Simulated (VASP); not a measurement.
A run of VASP 6.6.1:

File INCAR:

```
SYSTEM = Si3B4
PREC = Accurate
ENCUT = 500
EDIFF = 1E-6
ISMEAR = 0
SIGMA = 0.1
LREAL = .False.
LASPH = .True.
NELM = 120
ALGO = Normal
ISIF = 2
LWAVE = .False.
LCHARG = .True.
GGA = PE
LELF = .True.
LVHAR = .True.
NBANDS = 21
GGA_COMPAT = .False.
```

Contents of KPOINTS:

```
regular mesh
0
Gamma
  4 4 4
  0 0 0
```

File POSCAR:

```
Si3B4
1.0
    4.1456496311      0.0000000000      0.0000000000
    0.0000000000      4.1456496311      0.0000000000
    0.0000000000      0.0000000000      4.1456496311
Si B
3 4
Direct
    0.0000000000      0.5000000000      0.5000000000
    0.5000000000      0.0000000000      0.5000000000
    0.5000000000      0.5000000000      0.0000000000
    0.5000000000      0.0000000000      0.0000000000
    0.0000000000      0.5000000000      0.0000000000
    0.0000000000      0.0000000000      0.5000000000
    0.0000000000      0.0000000000      0.0000000000
```

Potentials or basis: VASP PAW PBE potentials, release 64 (Si, B).

Command:

```console
$ cat potpaw_PBE.64/Si/POTCAR potpaw_PBE.64/B/POTCAR > POTCAR
$ mpirun -np 1 vasp_std > vasp.out
```

Hardware: 1 thread of Intel(R) Xeon(R) Processor (Emerald Rapids), on a shared host.

How long does it take, and how much memory?

It took 7.3 s on 1 thread of Intel(R) Xeon(R) Processor (Emerald Rapids) (shared host), peak memory 0.16 GiB. Counts: scf iterations 12, k points 10.
